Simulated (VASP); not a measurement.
Input of a VASP 6.6.1 run:

Contents of INCAR:

```
ALGO     = Normal         # electronic algorithm
EDIFF    = 1E-6           # SCF threshold, eV
ENCUT    = 500            # plane-wave cutoff, eV
GGA      = PE             # functional
GGA_COMPAT= False        
ISIF     = 2              # what is computed and relaxed
ISMEAR   = 0              # smearing method
IVDW     = 12             # dispersion correction
LASPH    = True           # aspherical terms in the spheres
LCHARG   = True           # write CHGCAR
LELF     = True           # ELF
LREAL    = False          # projectors in reciprocal space
LVHAR    = True         
LWAVE    = False          # write WAVECAR
NBANDS   = 28             # bands
NELM     = 120            # most SCF steps
PREC     = Accurate       # precision mode
SIGMA    = 0.1            # smearing width, eV
```

The input KPOINTS:

```
k-points
0
Gamma
  12 12 4
```

Contents of POSCAR:

```
Ca
1.0
    3.8378967846      0.0000000000      0.0000000000
   -1.9189483923      3.3237161125      0.0000000000
    0.0000000000      0.0000000000     12.6200388323
Ca
4
Direct
    0.0000000000      0.0000000000      0.0000000000
    0.3333333333      0.6666666667      0.7500000000
    0.0000000000      0.0000000000      0.5000000000
    0.6666666667      0.3333333333      0.2500000000
```

Potentials or basis: VASP PAW PBE potentials, release 64 (Ca_sv).

Launch:

```bash
$ cat potpaw_PBE.64/Ca_sv/POTCAR > POTCAR
$ mpirun -np 1 vasp_std > vasp.out
```

Q: Predict the band gap on the k mesh.

A: Zero (bands 20 and 21 overlap by 0.40 eV).

Q: What does it give for the dispersion energy per atom?

A: -0.241 eV.

Timing: the PBE+D3(BJ) single point behind this (4 atoms in its input) took 3.7 min of wall time on one MPI rank of Intel Xeon 8259CL. The host was shared, so the time is rough.
